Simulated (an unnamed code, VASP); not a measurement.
**Two plane-wave programs on InSe2**

```
In Se
1.0
     3.89489    0.00000    0.00000
     0.00000    3.89489    0.00000
     0.00000    0.00000    9.62623
In Se
2 4
Direct
  0.00000 0.50000 0.70647
  0.50000 0.00000 0.29353
  0.00000 0.50000 0.36621
  0.50000 0.00000 0.63379
  0.00000 0.00000 0.00000
  0.50000 0.50000 0.00000
```

Alike in both runs: task relaxation of cell and atoms; functional LDA; k mesh 10 × 10 × 4; occupations gaussian, width 0.1 eV; no spin polarisation.

|  | VASP | unnamed code |
| --- | --- | --- |
| version | VASP 6.6.1 | unnamed code |
| potentials or method | VASP PAW LDA potentials, release 64 (In_d, Se) | scalar-relativistic, plane waves, PAW |
| plane-wave cutoff (eV) | 500 | 420 |
| valence electrons in the cell | 50 | 90 |

|  | VASP | unnamed code | unnamed code less VASP |
| --- | --- | --- | --- |
| gap on the k mesh at the Fermi level, each at its own relaxed structure (eV) | none | none | - |
| relaxed volume (Å³/atom) | 22.29 | 22.27 | -0.022 |
| relaxed length of the cell vector where the two differ most in proportion (Å) | 3.810 | 3.808 | -0.0025 |

LDA's correlation is that of Perdew and Zunger in VASP and of Perdew and Wang (1992) in the unnamed code. A gap of «none» marks a metal or a gap that the smearing closes. VASP's potentials hold 50 valence electrons a cell and the unnamed code's 90, so a difference there can come from the potentials and not from the codes.

Cost of the runs:

|  | VASP | unnamed code |
| --- | --- | --- |
| wall time | not given | 224 s |
| run on | 1 core | 1 thread |
| processor | AMD EPYC 9R45 (Zen 5) | Intel Xeon Platinum 8259CL (Skylake/Cascade Lake) |
| launch command | `mpirun -np 1 vasp_std > vasp.out` | `dft run input.yaml --threads 1 --pin off --max-ram 2560MiB --backend cpu --events-out ev --progress --plain --runs-dir out` |

Each run was timed once on a shared host, so it is rough. The unnamed code's time covers its whole relaxation, of 6 steps. The unnamed code was a development build.
